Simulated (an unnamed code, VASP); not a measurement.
**One calculation of Ta2C, two programs**

```
Ta C
1.0
     3.52996    0.00000    0.00000
     0.00000    3.52996    0.00000
     0.00000    0.00000    6.51269
Ta C
4 2
Direct
  0.00000 0.00000 0.00000
  0.50000 0.50000 0.00000
  0.00000 0.50000 0.36805
  0.50000 0.00000 0.63195
  0.00000 0.50000 0.72577
  0.50000 0.00000 0.27423
```

Alike in both runs: functional PBE; k mesh 6 × 6 × 4; occupations gaussian, width 0.1 eV; no spin polarisation.

The unnamed code relaxed the structure, and its values are those at the end. VASP's run is a single point on that final structure, the one shown.

|  | VASP | unnamed code |
| --- | --- | --- |
| version | VASP 6.6.1 | unnamed code |
| potentials or method | VASP PAW PBE potentials, release 64 (Ta_pv, C), cutoff 520 eV | scalar-relativistic, plane waves, PAW |
| valence electrons in the cell | 52 | 60 |

```tsv
	VASP	unnamed code	unnamed code less VASP
gap on the k mesh at the Fermi level (eV)	none	none	-
pressure (GPa)	0.5	0.0	-0.52
rms of the force components (eV/Å)	0.004	0.001	-0.0029
```

A gap of «none» marks a metal or a gap that the smearing closes. With one functional, cell and mesh, what is left measures potentials, basis and numerics. VASP's potentials hold 52 valence electrons a cell and the unnamed code's 60, so a difference there can come from the potentials and not from the codes.

Spin-orbit coupling is off throughout.

Run times:

|  | unnamed code | VASP |
| --- | --- | --- |
| wall time | 77 s | not given |
| run on | 1 thread | 1 core |
| processor | Intel Xeon Platinum 8259CL (Skylake/Cascade Lake) | Intel Xeon Platinum 8488C (Sapphire Rapids) |
| launch command | `dft run input.yaml --threads 1 --pin off --max-ram 2560MiB --backend cpu --events-out ev --progress --plain --runs-dir out` | `mpirun -np 1 vasp_std > vasp.out` |

Each time is that of a single run on a host shared with other jobs, which can slow it. The unnamed code's time covers its whole relaxation, of 11 steps. The unnamed code was a development build.
